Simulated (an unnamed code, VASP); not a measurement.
# C: VASP beside the unnamed code

INCAR

```
PREC = Accurate
ENCUT = 520
EDIFF = 1E-6
ISMEAR = 0
SIGMA = 0.05
LREAL = False
LASPH = True
NELM = 100
ALGO = Normal
ISIF = 2
LWAVE = False
LCHARG = False
NBANDS = 11
```

KPOINTS

```
Automatic mesh
0
Gamma
  12 12 12
```

File POSCAR:

```
C
1.0
    0.0000000000      1.7641286251      1.8964382720
    1.7641286251      0.0000000000      1.8964382720
    1.7641286251      1.7641286251      0.0000000000
C
2
Direct
    0.5000000000      0.5000000000      0.5000000000
    0.7500000000      0.7500000000      0.7500000000
```

Input for the unnamed code:

```yaml
crystal:
  lattice:
    - [0.0, 1.7641286251, 1.896438272]
    - [1.7641286251, 0.0, 1.896438272]
    - [1.7641286251, 1.7641286251, 0.0]
  atoms:
    - { symbol: C, position: [0.5, 0.5, 0.5] }
    - { symbol: C, position: [0.75, 0.75, 0.75] }
basis:
  ecutwfc: 520.0
kpoints:
  mp_grid: { grid: [12, 12, 12] }
hamiltonian:
  xc: lda
  pseudopotentials: { kind: paw, paw: { folder: soft_1 } }
scf:
  occupations: { method: gaussian, width: 0.05 }
output:
  forces: true
  stress: true
  eigenvalues: true
  write_density: true
  write_potential: true
  elf: true
  volumetric_format: npy
```

Alike in both runs: task single point; functional LDA; k mesh 12 × 12 × 12; occupations gaussian, width 0.05 eV; no spin polarisation.

```csv
,VASP,unnamed code
version,VASP 6.6.1,unnamed code
potentials or method,"VASP PAW LDA potentials, release 64 (C), cutoff 520 eV","scalar-relativistic, plane waves, PAW"
valence electrons in the cell,8,8
```

|  | VASP | unnamed code | unnamed code less VASP |
| --- | --- | --- | --- |
| gap on the k mesh at the Fermi level (eV) | 3.15 | 3.15 | +0.008 |
| least direct gap on the mesh (eV) | 4.81 | 4.81 | -0.001 |
| pressure (GPa) | -27.1 | -28.4 | -1.33 |
| traceless stress, the component that is largest in VASP (GPa) | -45.74 | -45.79 | -0.049 |

LDA's correlation is that of Perdew and Zunger in VASP and of Perdew and Wang (1992) in the unnamed code.

How long it took:

|  | VASP | unnamed code |
| --- | --- | --- |
| wall time | not given | 1.6 s |
| run on | 1 core | 1 thread |
| processor | Intel Xeon 8259CL | Arm Neoverse V2 |
| launch command | `mpirun -np 1 vasp_std > vasp.out` | `dft run input.yaml --threads 1 --pin off --max-ram 2048MiB --backend cpu --events-out ev --progress --plain --runs-dir out` |

Each time is that of a single run on a host shared with other jobs, which can slow it. A run may also have computed things that aren't shown. The unnamed code was a development build.
